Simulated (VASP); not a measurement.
A run of VASP 6.6.1 is set up as follows.

File INCAR:

```
SYSTEM = LuTlSe2
  PREC = Accurate
  ENCUT = 600
  EDIFF = 1E-6
  ISMEAR = 0
  SIGMA = 0.01
  LREAL = .FALSE.
  LASPH = .TRUE.
  NELM = 120
  ALGO = Normal
  ISIF = 2
  LWAVE = .FALSE.
  LCHARG = .TRUE.
  GGA = PS
  LELF = .TRUE.
  LVHAR = .TRUE.
  NBANDS = 33
  GGA_COMPAT = .FALSE.
```

Contents of KPOINTS:

```
regular mesh
0
G
  3 3 3
  0 0 0
```

POSCAR

```
LuTlSe2
1.0
    2.0365645899      1.1758111158      7.5595099444
   -2.0365645899      1.1758111158      7.5595099444
    0.0000000000     -2.3516222268      7.5595099452
Lu Tl Se
1 1 2
Direct
    0.0000000000      0.0000000000      0.0000000000
    0.5000000000      0.5000000000      0.5000000000
    0.7338497843      0.7338497843      0.7338497843
    0.2661502157      0.2661502157      0.2661502157
```

Potentials or basis: VASP PAW PBE potentials, release 64 (Lu, Tl_d, Se).

Launch:

```sh
$ cat potpaw_PBE.64/Lu/POTCAR potpaw_PBE.64/Tl_d/POTCAR potpaw_PBE.64/Se/POTCAR > POTCAR
$ mpirun -np 1 vasp_std > vasp.out
```

Q: Estimate the pressure.

A: 0.2 GPa.

Q: What does it give for the largest force?

A: 0.040 eV/Å.

Forces in eV/Å, atoms in the order of the input:
```
Lu   0.000  0.000  0.000
Tl   0.000  0.000  0.000
Se   0.000  0.000  0.040
Se   0.000  0.000 -0.040
```

Caveat: the k points lie up to 0.60 Å⁻¹ apart; the PAW data sets were made with another functional, which shifts forces and pressure a little.

Timing: the PBEsol single point behind this (4 atoms in its input) took 3.6 min (wall time) on one MPI rank of Intel Xeon 8481C. The host was shared, so the time is rough.
